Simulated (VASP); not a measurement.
Set up this calculation in VASP 6.6.1, as the native input.

| Item | Value |
| --- | --- |
| Task | single point |
| Functional | r2SCAN |
| Potentials or basis | VASP PAW PBE potentials, release 64 (Mg, Se) |
| Cutoff | 660 eV |
| k mesh | 6 × 6 × 6 |
| Occupations | gaussian, width 0.01 eV |
| Spin | no spin polarisation |
| Dipole correction | no |
| Further INCAR settings | ALGO = Normal; EDIFF = 1e-06; NBANDS = 11 |

MgSe:

```xyz
2
Lattice="0.0000 2.7363 2.7363 2.7363 0.0000 2.7363 2.7363 2.7363 0.0000" Properties=species:S:1:pos:R:3 pbc="T T T"
Mg    0.0000    0.0000    0.0000
Se    2.7363    2.7363    2.7363
```

These files were run (other wordings do the same):

POSCAR

```
MgSe
1.0
    0.0000000000      2.7362693762      2.7362693762
    2.7362693762      0.0000000000      2.7362693762
    2.7362693762      2.7362693762      0.0000000000
Mg Se
1 1
Direct
    0.0000000000      0.0000000000      0.0000000000
    0.5000000000      0.5000000000      0.5000000000
```

INCAR.step1

```
  ALGO = Normal
  EDIFF = 1E-5
  ENCUT = 660
  GGA = PE
  GGA_COMPAT = F
  ISMEAR = 0
  LASPH = T
  LCHARG = F
  LREAL = F
  LWAVE = T
  NBANDS = 11
  NELM = 120
  PREC = Accurate
  SIGMA = 0.01
```

INCAR.step2

```
  ALGO = Normal
  EDIFF = 1E-6
  ENCUT = 660
  GGA_COMPAT = F
  ISIF = 2
  ISMEAR = 0
  ISTART = 1
  LASPH = T
  LCHARG = F
  LMIXTAU = T
  LREAL = F
  LWAVE = F
  METAGGA = R2SCAN
  NBANDS = 11
  NELM = 120
  PREC = Accurate
  SIGMA = 0.01
```

KPOINTS

```
k-points
0
Gamma
  6 6 6
```

Potentials or basis: VASP PAW PBE potentials, release 64 (Mg, Se).

Run with:

```console
$ cat potpaw_PBE.64/Mg/POTCAR potpaw_PBE.64/Se/POTCAR > POTCAR
$ cp INCAR.step1 INCAR
$ mpirun -np 1 vasp_std > vasp.out
$ cp INCAR.step2 INCAR
$ mpirun -np 1 vasp_std > vasp.out
```

Results of the run:

* Pressure: -0.3 GPa
* Band gap on the k mesh: 2.44 eV, indirect (least direct gap 3.41 eV)

Caveat: the PAW data sets were made with another functional, which shifts forces and pressure a little.

It took 80 s on 1 thread of Intel Xeon 8259CL (shared host), peak memory 0.19 GiB.
